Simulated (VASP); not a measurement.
A run of VASP 6.6.1 is set up as follows.

File INCAR:

```
PREC = Accurate ; ENCUT = 600
EDIFF = 1E-6 ; ISMEAR = 0
SIGMA = 0.02 ; LREAL = F
LASPH = T ; NELM = 120
ALGO = Normal ; ISIF = 2
LWAVE = F ; LCHARG = F
NBANDS = 16 ; GGA_COMPAT = F
```

File KPOINTS:

```
Automatic mesh
0
Gamma
  6 6 6
```

POSCAR

```
MgO
1.0
    3.5207161421      0.0000000000      0.0000000000
   -1.7603580710      3.0490296186      0.0000000000
    0.0000000000      0.0000000000      4.2374418908
Mg O
2 2
Direct
    0.6666666667      0.3333333333      0.7500000000
    0.3333333333      0.6666666667      0.2500000000
    0.6666666667      0.3333333333      0.2500000000
    0.3333333333      0.6666666667      0.7500000000
```

Potentials or basis: VASP PAW LDA potentials, release 64 (Mg, O).

Command:

```console
$ cat potpaw_LDA.64/Mg/POTCAR potpaw_LDA.64/O/POTCAR > POTCAR
$ mpirun -np 1 vasp_std > vasp.out
```

(1) What does it give for the pressure?

(2) What does it give for the band gap on the k mesh?

Results:

(1) -9.9 GPa.

(2) 3.16 eV.

Caveat: the cell stands under tension.

Run time: the LDA single point behind this (4 atoms in its input) needed 25 s of wall time on one MPI rank of Intel Xeon Platinum 8259CL (Skylake/Cascade Lake). The host was shared, so the time is rough.
